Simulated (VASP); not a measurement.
# InSb (I-4m2) in VASP: single point with PBEsol

Aim: the single point of InSb with PBEsol.

Program: VASP 6.6.1. These are calculated values, not measurements. Logs are shortened: lines on timing, memory, paths and dates and some standing lists are left out, and cuts for length are marked.

### Step 1. The cell of the first run

It takes space group I-4m2 (No. 119, tetragonal). Conventional cell: a = 5.463 Å, b = 5.463 Å, c = 3.579 Å, α = 90.00°, β = 90.00°, γ = 90.00°. Within 3.9 Å of In (site symmetry -4m2) lie 8 Sb at 2.87 to 3.83 Å and 2 In at 3.58 Å. Within 3.9 Å of Sb (site symmetry -4m2) lie 8 In at 2.87 to 3.83 Å and 2 Sb at 3.58 Å.

### Step 2. Single point, PBEsol

File INCAR:

```
PREC = Accurate
ENCUT = 500
EDIFF = 1E-6
ISMEAR = 0
SIGMA = 0.15
LREAL = False
LASPH = True
NELM = 120
ALGO = Normal
ISIF = 2
LWAVE = False
LCHARG = True
GGA = PS
LELF = True
LVHAR = True
NBANDS = 16
GGA_COMPAT = False
```

File KPOINTS:

```
Automatic mesh
0
Gamma
  24 24 24
```

File POSCAR:

```
InSb
1.0
   -2.7315545469      2.7315545469      1.7897467398
    2.7315545469     -2.7315545469      1.7897467398
    2.7315545469      2.7315545469     -1.7897467398
In Sb
1 1
Direct
    0.2500000000      0.7500000000      0.5000000000
    0.0000000000      0.0000000000      0.0000000000
```

Potentials or basis: VASP PAW PBE potentials, release 64 (In_d, Sb).

The run is started by

```bash
$ cat potpaw_PBE.64/In_d/POTCAR potpaw_PBE.64/Sb/POTCAR > POTCAR
$ mpirun -np 1 vasp_std > vasp.out
```

OUTCAR:

```text
PREC = Accurate
   ENCUT = 500
   EDIFF = 1E-6
   ISMEAR = 0
   LREAL = False
   LASPH = True
   NELM = 120
   ISIF = 2
   GGA = PS

 ion  position               nearest neighbor table
   1  0.250  0.750  0.500-   2 2.87   2 2.87   2 2.87   2 2.87   2 3.83   2 3.83   2 3.83   2 3.83

   2  0.000  0.000  0.000-   1 2.87   1 2.87   1 2.87   1 2.87   1 3.83   1 3.83   1 3.83   1 3.83

  LATTYP: Found a body centered tetragonal cell.
 ALAT       =     5.4631090938
 C/A-ratio  =     0.6552117884

  Lattice vectors:

 A1 = (  -2.7315545469,   2.7315545469,   1.7897467398)
 A2 = (   2.7315545469,  -2.7315545469,   1.7897467398)
 A3 = (   2.7315545469,   2.7315545469,  -1.7897467398)

Analysis of symmetry for initial positions (statically):
=====================================================================
 Subroutine PRICEL returns:
 Original cell was already a primitive cell.

 Routine SETGRP: Setting up the symmetry group for a
 body centered tetragonal supercell.

 Subroutine GETGRP returns: Found  8 space group operations
 (whereof  8 operations were pure point group operations)
 out of a pool of 16 trial point group operations.

The static configuration has the point symmetry D_2d.

Analysis of symmetry for dynamics (positions and initial velocities):
=====================================================================
 Subroutine PRICEL returns:
 Original cell was already a primitive cell.

 Routine SETGRP: Setting up the symmetry group for a
 body centered tetragonal supercell.

 Subroutine GETGRP returns: Found  8 space group operations
 (whereof  8 operations were pure point group operations)
 out of a pool of 16 trial point group operations.

The dynamic configuration has the point symmetry D_2d.

 Subroutine INISYM returns: Found  8 space group operations
 (whereof  8 operations are pure point group operations),
 and found     1 'primitive' translations

----------------------------------------------------------------------------------------

                                     Primitive cell

  volume of cell :      53.4160

  direct lattice vectors                    reciprocal lattice vectors
    -2.731554547  2.731554547  1.789746740     0.000000000  0.183045951  0.279369136
     2.731554547 -2.731554547  1.789746740     0.183045951  0.000000000  0.279369136
     2.731554547  2.731554547 -1.789746740     0.183045951  0.183045951  0.000000000

  length of vectors
     4.257460966  4.257460966  4.257460966     0.333995411  0.333995411  0.258866067

  position of ions in fractional coordinates (direct lattice)
     0.250000000  0.750000000  0.500000000
     0.000000000  0.000000000  0.000000000

  ion indices of the primitive-cell ions
   primitive index   ion index
                 1           1
                 2           2

----------------------------------------------------------------------------------------

 KPOINTS: Automatic mesh

Automatic generation of k-mesh.
 Grid dimensions read from file:
 generate k-points for:   24   24   24

 Generating k-lattice:

  Cartesian coordinates                     Fractional coordinates (reciprocal lattice)
     0.000000000  0.007626915  0.011640381     0.041666667  0.000000000 -0.000000000
     0.007626915  0.000000000  0.011640381     0.000000000  0.041666667 -0.000000000
     0.007626915  0.007626915  0.000000000     0.000000000  0.000000000  0.041666667

  Length of vectors
     0.013916475  0.013916475  0.010786086

  Shift w.r.t. Gamma in fractional coordinates (k-lattice)
     0.000000000  0.000000000  0.000000000

 Subroutine IBZKPT returns following result:
 ===========================================

 Found   1063 irreducible k-points:

 Following reciprocal coordinates:
            Coordinates               Weight
  0.000000  0.000000  0.000000      1.000000
  0.041667  0.000000 -0.000000      8.000000
  0.083333  0.000000 -0.000000      8.000000
  0.125000  0.000000 -0.000000      8.000000
  0.166667  0.000000 -0.000000      8.000000
  0.208333  0.000000 -0.000000      8.000000
[... 16 lines left out ...]
  0.416667  0.041667 -0.000000     16.000000
  0.458333  0.041667 -0.000000     16.000000
 [... further k-points ...]
   k-points           NKPTS =   1063   k-points in BZ     NKDIM =   1063   number of bands    NBANDS=     16
   number of dos      NEDOS =    301   number of ions     NIONS =      2
   total plane-waves  NPLWV =  32768
   dimension x,y,z NGX =    32 NGY =   32 NGZ =   32
   dimension x,y,z NGXF=    64 NGYF=   64 NGZF=   64
   ions per type =               1   1
   NGX,Y,Z   is equivalent  to a cutoff of  12.50, 12.50, 12.50 a.u.
   NGXF,Y,Z  is equivalent  to a cutoff of  24.99, 24.99, 24.99 a.u.
 SYSTEM =  unknown system
   PREC   = accura    normal or accurate (medium, high low for compatibility)
   ISTART =      0    job   : 0-new  1-cont  2-samecut
   ICHARG =      2    charge: 1-file 2-atom 10-const
   ISPIN  =      1    spin polarized calculation?
   LNONCOLLINEAR =      F non collinear calculations
   LSORBIT =      F    spin-orbit coupling
   LASPH  =      T    aspherical Exc in radial PAW
   ENCUT  =  500.0 eV  36.75 Ry    6.06 a.u.   7.76  7.76  7.76*2*pi/ulx,y,z
   NELM   =    120;   NELMIN=  2; NELMDL= -5     # of ELM steps
   EDIFF  = 0.1E-05   stopping-criterion for ELM
   LREAL  =      F    real-space projection
   EDIFFG = 0.1E-04   stopping-criterion for IOM
   NSW    =      0    number of steps for IOM
   IBRION =     -1    ionic relax: 0-MD 1-quasi-New 2-CG
   NFREE  =      0    steps in history (QN), initial steepest desc. (CG)
   ISIF   =      2    stress and relaxation
   ISYM   =      2    0-nonsym 1-usesym 2-fastsym
   POTIM  = 0.5000    time-step for ionic-motion
   TEBEG  =    0.0;   TEEND  =   0.0 temperature during run
   PSTRESS=    0.0 pullay stress
   NELECT =      18.0000    total number of electrons
   NUPDOWN=      -1.0000    fix difference up-down
   EMIN   =  10.00;   EMAX   =-10.00  energy-range for DOS
   EFERMI =   0.00;   METHOD = LEGACY
   ISMEAR =     0;   SIGMA  =   0.15  broadening in eV -4-tet -1-fermi 0-gaus
   EFERMI_NEDOS =   21; number of points for ismear=-14 and -15
   IALGO  =     38    algorithm
   IMIX   =      4    mixing-type and parameters
     AMIX     =   0.40;   BMIX     =  1.00
     AMIX_MAG =   1.60;   BMIX_MAG =  1.00
  volume/ion in A,a.u.               =      26.71       180.23
  Fermi-wavevector in a.u.,A,eV,Ry     =   1.139223  2.152818 17.658021  1.297828
  Thomas-Fermi vector in A             =   2.275926
   LORBIT       =      0    0 simple, 1 ext, 2 COOP (PROOUT), +10 PAW based schemes
   GGA     = PS    functional components
   LHFCALC =     F    Hartree Fock is set to
   AEXX    =    0.0000 exact exchange contribution
   IVDW    =     0    specifies the selected vdW correction
   LEPSILON=     F    determine dielectric tensor
   LRPA    =     F    only Hartree local field effects (RPA)
 non-spin polarized calculation
 Gauss-broadening in eV      SIGMA  =   0.15
  energy-cutoff  :      500.00
  volume of cell :       53.42
 maximum number of plane-waves:      1377
   NGX = 15   NGY = 15   NGZ = 15

 number of electron      17.9999997 magnetization

 Free energy of the ion-electron system (eV)
  ---------------------------------------------------
  ext. energy  EPLUGINS =         0.00000000
  ---------------------------------------------------
  free energy    TOTEN  =        -7.41075044 eV

  energy without entropy =       -7.40135707  energy(sigma->0) =       -7.40605375

 E-fermi :   7.6600     XC(G=0): -10.2470

 val. band max:        7.6587860050   @ k =  -0.2083  -0.4167   0.1250
 cond. band min:       7.6600925839   @ k =  -0.2500   0.5000   0.1667
 fundamental gap:      0.0013065788
 Fermi energy:         7.6600334164

 k-point     1 :       0.0000    0.0000    0.0000
  band No.  band energies     occupation
      1      -7.0621      2.00000
      2      -6.9691      2.00000
      3      -6.9571      2.00000
      4      -6.9270      2.00000
      5      -6.9270      2.00000
      6      -4.0179      2.00000
[... 8 lines left out ...]
     15      15.3979      0.00000
     16      16.5571      0.00000

 k-point     2 :       0.0417    0.0000   -0.0000
  band No.  band energies     occupation
      1      -7.0593      2.00000
      2      -6.9701      2.00000
      3      -6.9564      2.00000
      4      -6.9280      2.00000
      5      -6.9280      2.00000
      6      -3.9905      2.00000
[... 8 lines left out ...]
     15      15.5859      0.00000
     16      16.6857      0.00000

 k-point     3 :       0.0833    0.0000   -0.0000
  band No.  band energies     occupation
      1      -7.0512      2.00000
      2      -6.9728      2.00000
      3      -6.9545      2.00000
      4      -6.9308      2.00000
      5      -6.9307      2.00000
      6      -3.9083      2.00000
[... 8 lines left out ...]
     15      16.0372      0.00000
     16      16.7032      0.00000

 k-point     4 :       0.1250    0.0000   -0.0000
  band No.  band energies     occupation
      1      -7.0386      2.00000
      2      -6.9771      2.00000
      3      -6.9527      2.00000
      4      -6.9349      2.00000
      5      -6.9336      2.00000
      6      -3.7719      2.00000
[... 8 lines left out ...]
     15      16.2850      0.00000
     16      16.8190      0.00000

 k-point     5 :       0.1667    0.0000   -0.0000
  band No.  band energies     occupation
      1      -7.0239      2.00000
      2      -6.9820      2.00000
      3      -6.9544      2.00000
      4      -6.9395      2.00000
      5      -6.9334      2.00000
      6      -3.5825      2.00000
[... 8 lines left out ...]
     15      15.9582      0.00000
     16      17.5090      0.00000

 k-point     6 :       0.2083    0.0000   -0.0000
  band No.  band energies     occupation
      1      -7.0134      2.00000
      2      -6.9830      2.00000
      3      -6.9606      2.00000
      4      -6.9431      2.00000
      5      -6.9289      2.00000
      6      -3.3423      2.00000
[... 8 lines left out ...]
     15      15.5986      0.00000
     16      18.0000      0.00000

 k-point     7 :       0.2500    0.0000   -0.0000
  band No.  band energies     occupation
      1      -7.0154      2.00000
      2      -6.9761      2.00000
      3      -6.9690      2.00000
      4      -6.9417      2.00000
      5      -6.9222      2.00000
      6      -3.0549      2.00000
[... 8 lines left out ...]
     15      15.2895      0.00000
     16      18.3818      0.00000

 k-point     8 :       0.2917    0.0000    0.0000
  band No.  band energies     occupation
      1      -7.0243      2.00000
      2      -6.9780      2.00000
      3      -6.9723      2.00000
      4      -6.9305      2.00000
      5      -6.9150      2.00000
      6      -2.7266      2.00000
[... 8 lines left out ...]
     15      15.0696      0.00000
     16      18.8013      0.00000

 k-point     9 :       0.3333    0.0000   -0.0000
  band No.  band energies     occupation
      1      -7.0347      2.00000
      2      -6.9865      2.00000
      3      -6.9734      2.00000
      4      -6.9133      2.00000
      5      -6.9079      2.00000
      6      -2.3681      2.00000
[... 8 lines left out ...]
     15      15.0227      0.00000
     16      19.2487      0.00000
[... 172 lines left out ...]
 k-point    19 :       0.2500    0.0417   -0.0000
  band No.  band energies     occupation
      1      -7.0189      2.00000
      2      -6.9785      2.00000
      3      -6.9713      2.00000
      4      -6.9341      2.00000
      5      -6.9184      2.00000
      6      -2.8155      2.00000
[... 8 lines left out ...]
     15      15.3677      0.00000
     16      18.4696      0.00000

 k-point    20 :       0.2917    0.0417   -0.0000
  band No.  band energies     occupation
      1      -7.0294      2.00000
      2      -6.9862      2.00000
      3      -6.9737      2.00000
      4      -6.9172      2.00000
      5      -6.9103      2.00000
      6      -2.4658      2.00000
[... 8 lines left out ...]
     15      15.1613      0.00000
     16      18.8954      0.00000

 k-point    21 :       0.3333    0.0417   -0.0000
  band No.  band energies     occupation
      1      -7.0396      2.00000
      2      -6.9935      2.00000
      3      -6.9765      2.00000
      4      -6.9056      2.00000
      5      -6.8978      2.00000
      6      -2.0981      2.00000
[... 8 lines left out ...]
     15      15.4348      0.00000
     16      19.3388      0.00000

 k-point    22 :       0.3750    0.0417   -0.0000
  band No.  band energies     occupation
      1      -7.0484      2.00000
      2      -6.9992      2.00000
      3      -6.9786      2.00000
      4      -6.8996      2.00000
      5      -6.8841      2.00000
      6      -1.7409      2.00000
[... 8 lines left out ...]
     15      16.1797      0.00000
     16      19.7426      0.00000

 k-point    23 :       0.4167    0.0417   -0.0000
  band No.  band energies     occupation
      1      -7.0546      2.00000
      2      -7.0029      2.00000
      3      -6.9799      2.00000
      4      -6.8956      2.00000
      5      -6.8749      2.00000
      6      -1.4446      2.00000
[... 8 lines left out ...]
     15      16.9849      0.00000
     16      19.2253      0.00000

 k-point    24 :       0.4583    0.0417   -0.0000
  band No.  band energies     occupation
      1      -7.0578      2.00000
      2      -7.0043      2.00000
      3      -6.9802      2.00000
      4      -6.8935      2.00000
      5      -6.8712      2.00000
      6      -1.2853      2.00000
[... 8 lines left out ...]
     15      17.7264      0.00000
     16      18.6343      0.00000

 [... further k-points ...]

------------------------ aborting loop because EDIFF is reached ----------------------------------------

  FORCE on cell =-STRESS in cart. coord.  units (eV):
  Direction    XX          YY          ZZ          XY          YZ          ZX
  --------------------------------------------------------------------------------------
  -------------------------------------------------------------------------------------
  Total        1.5857361      1.5857361     -0.6686351      0.0000000     -0.0000000      0.0000000
  in kB       47.5631023     47.5631023    -20.0552662      0.0000000     -0.0000000      0.0000000
  external PRESSURE =      25.0236461 kB  Pullay stress =       0.0000000 kB

 VOLUME and BASIS-vectors are now :
 -----------------------------------------------------------------------------
  energy-cutoff  :      500.00
  volume of cell :       53.42
      direct lattice vectors                 reciprocal lattice vectors
    -2.731554547  2.731554547  1.789746740     0.000000000  0.183045951  0.279369136
     2.731554547 -2.731554547  1.789746740     0.183045951  0.000000000  0.279369136
     2.731554547  2.731554547 -1.789746740     0.183045951  0.183045951  0.000000000

 POSITION                                       TOTAL-FORCE (eV/Angst)
 -----------------------------------------------------------------------------------
      2.73155      0.00000      0.89487        -0.000000      0.000000     -0.000000
      0.00000      0.00000      0.00000         0.000000     -0.000000      0.000000
 -----------------------------------------------------------------------------------
    total drift:                                0.000000     -0.000000     -0.000000

  FREE ENERGIE OF THE ION-ELECTRON SYSTEM (eV)
  ---------------------------------------------------
  free  energy   TOTEN  =        -7.4107504385 eV

  energy  without entropy=       -7.4013570654  energy(sigma->0) =       -7.40605375
```

It took 12 min on 1 thread of Oxide Virtual Turin-like, shared host; peak memory 0.88 GiB.

Results:

```
Free energy            : -7.4108 eV
Pressure               : 2.5 GPa
Band gap on the k mesh : zero (bands 9 and 10 overlap by 4.65 eV)
```

Stress tensor (GPa, compression positive):
```
 4.76  0.00  0.00
 0.00  4.76  0.00
 0.00  0.00 -2.01
```

Caveat: the stress differs along the axes, from -2 to 5 GPa; the PAW data sets were made with another functional, which shifts forces and pressure a little; spin-orbit coupling is left out, which moves the levels of the heavy elements.
